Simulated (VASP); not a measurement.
The system is HfMo.

```xyz
2
Lattice="1.6712 -2.4725 0.0000 1.6712 2.4725 0.0000 0.0000 0.0000 4.4470" Properties=species:S:1:pos:R:3 pbc="T T T"
Hf    0.0000    0.0000    0.0000
Mo    1.6712    0.0000    2.2235
```

Base run:

- Program: VASP 6.6.1
- Functional: PBE
- Potentials or basis: VASP PAW PBE potentials, release 64 (Hf_pv, Mo_sv)
- Cutoff: 520 eV
- k mesh: 10 × 10 × 7
- Occupations: fermi-dirac, width 0.05 eV
- Spin: collinear spin
- Starting moments: [0.6, 0.6] μB
- Fixed moment: 1.2 μB

Its results: net moment 1.20 μB per cell.

**Question.** The run is repeated on the same cell with these changes: fixed moment from 1.2 μB to none; moments at the start from [0.6, 0.6] to [0.6, 1.5]. What comes out?

**Answer.** Net moment 0.00 μB per cell.

Caveats: the total moment is fixed, so each spin has its own Fermi level and the state may be an excited one (at least some runs).

Time and hardware: of two timed runs behind this (inputs of 2 atoms), the shorter took 71 s of wall time and the longer 3.3 min, on one MPI rank of Intel Xeon 6975P-C (Granite Rapids). Among them: PBE single point, 71 s. The hosts were shared with other jobs.
